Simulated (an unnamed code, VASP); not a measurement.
**Cu3N: VASP beside the unnamed code**

```
CELL_PARAMETERS angstrom
3.80700 0.00000 0.00000
0.00000 3.80700 0.00000
0.00000 0.00000 3.80700
ATOMIC_POSITIONS crystal
Cu 0.00000 0.00000 0.50000
Cu 0.00000 0.50000 0.00000
Cu 0.50000 0.00000 0.00000
N 0.00000 0.00000 0.00000
```

Alike in both runs: task relaxation of cell and atoms; functional PBE; k mesh 5 × 5 × 5; occupations fermi-dirac, width 0.05 eV; no spin polarisation.

|  | VASP | unnamed code |
| --- | --- | --- |
| version | VASP 6.6.1 | unnamed code |
| potentials or method | VASP PAW PBE potentials, release 64 (Cu, N) | unnamed-code PAW |
| plane-wave cutoff (eV) | 600 | 420 |
| valence electrons in the cell | 38 | 62 |

```csv
,VASP,unnamed code,unnamed code less VASP
"gap on the k mesh at the Fermi level, each at its own relaxed structure (eV)",1.30,1.33,+0.023
relaxed volume (Å³/atom),14.06,13.99,-0.073
relaxed length of the cell vector where the two differ most (Å),3.831,3.825,-0.0067
```

VASP's potentials hold 38 valence electrons a cell and the unnamed code's 62, so a difference there can come from the potentials and not from the codes.

Noted on the unnamed code's run: odd divisions of the mesh miss points on the zone boundary, where band edges often lie, so the gap on the mesh can be too wide; the plane-wave basis is chosen anew once the cell has moved, so the energies of steps on either side of that aren't comparable.

Cost of the runs:

- unnamed code: 6.1 s of wall time on 2 threads of an Intel Xeon Platinum 8259CL (Skylake/Cascade Lake), started by `dft run input.yaml --threads 2 --pin off --max-ram 5632MiB --backend cpu --events-out ev --progress --plain --runs-dir out`.

Each time is that of a single run on a host shared with other jobs, which can slow it. The unnamed code's time covers its whole relaxation, of 4 steps. The unnamed code was a development build.
